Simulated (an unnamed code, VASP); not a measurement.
Two plane-wave programs on NaC3

File INCAR:

```
  PREC = Accurate
  ENCUT = 600
  EDIFF = 1E-6
  ISMEAR = 0
  SIGMA = 0.1
  LREAL = F
  LASPH = T
  NELM = 60
  ALGO = Normal
  ISIF = 3
  LWAVE = F
  LCHARG = F
  GGA = PE
  IBRION = 2
  NSW = 90
  EDIFFG = -0.04
```

Contents of KPOINTS:

```
regular mesh
0
Gamma
  4 4 6
```

Contents of POSCAR:

```
NaC3
1.0
    2.7260330444     -4.0746575858      0.0000000000
    2.7260330444      4.0746575858      0.0000000000
    0.0000000000      0.0000000000      3.6805092067
Na C
2 6
Direct
    0.6321000000      0.3679000000      0.2500000000
    0.3679000000      0.6321000000      0.7500000000
    0.1751000000      0.8249000000      0.2500000000
    0.8249000000      0.1751000000      0.7500000000
    0.1179000000      0.3079000000      0.2500000000
    0.8821000000      0.6921000000      0.7500000000
    0.3079000000      0.1179000000      0.7500000000
    0.6921000000      0.8821000000      0.2500000000
```

Input for the unnamed code:

```yaml
crystal:
  lattice:
    - [2.7260330444, -4.0746575858, 0.0]
    - [2.7260330444, 4.0746575858, 0.0]
    - [0.0, 0.0, 3.6805092067]
  atoms:
    - { symbol: Na, position: [0.6321, 0.3679, 0.25] }
    - { symbol: Na, position: [0.3679, 0.6321, 0.75] }
    - { symbol: C, position: [0.1751, 0.8249, 0.25] }
    - { symbol: C, position: [0.8249, 0.1751, 0.75] }
    - { symbol: C, position: [0.1179, 0.3079, 0.25] }
    - { symbol: C, position: [0.8821, 0.6921, 0.75] }
    - { symbol: C, position: [0.3079, 0.1179, 0.75] }
    - { symbol: C, position: [0.6921, 0.8821, 0.25] }
basis:
  ecutwfc: 420
kpoints:
  mp_grid: { grid: [4, 4, 6] }
hamiltonian:
  xc: pbe
scf:
  occupations: { method: gaussian, width: 0.1 }
  lower_state_search: "off"
output:
  forces: true
  stress: true
  eigenvalues: true
relax:
  adjacent_minimum: "off"
  f_tol: 0.04
  max_steps: 70
  cell: { stress_tol: 0.4 }
```

Alike in both runs: task relaxation of cell and atoms; functional PBE; k mesh 4 × 4 × 6; occupations gaussian, width 0.1 eV; no spin polarisation.

|  | VASP | unnamed code |
| --- | --- | --- |
| version | VASP 6.6.1 | unnamed code |
| potentials or method | VASP PAW PBE potentials, release 64 (Na_pv, C), cutoff 600 eV | scalar-relativistic, plane waves, PAW |
| valence electrons in the cell | 38 | 42 |

```csv
,VASP,unnamed code,unnamed code less VASP
"gap on the k mesh at the Fermi level, each at its own relaxed structure (eV)",none,none,-
relaxed volume (Å³/atom),12.20,12.35,+0.155
relaxed length of the cell vector where the two differ most in proportion (Å),5.738,5.790,+0.0518
```

A gap of «none» marks a metal or a gap that the smearing closes. VASP's potentials hold 38 valence electrons a cell and the unnamed code's 42, so a difference there can come from the potentials and not from the codes.

Noted on VASP's run: the volume moved by over 15 %.

Cost of the runs:

|  | unnamed code | VASP |
| --- | --- | --- |
| wall time | 112 s | not given |
| run on | 1 thread | 1 core |
| processor | Arm Neoverse V1 | Intel Xeon Platinum 8488C (Sapphire Rapids) |
| launch command | `dft run input.yaml --threads 1 --pin off --max-ram 2560MiB --backend cpu --events-out ev --progress --plain --runs-dir out` | `mpirun -np 1 vasp_std > vasp.out` |

Each time is that of a single run on a shared host, so it is rough. The unnamed code's time covers its whole relaxation, of 25 steps. The unnamed code was a development build. These times show the scale of the cost.
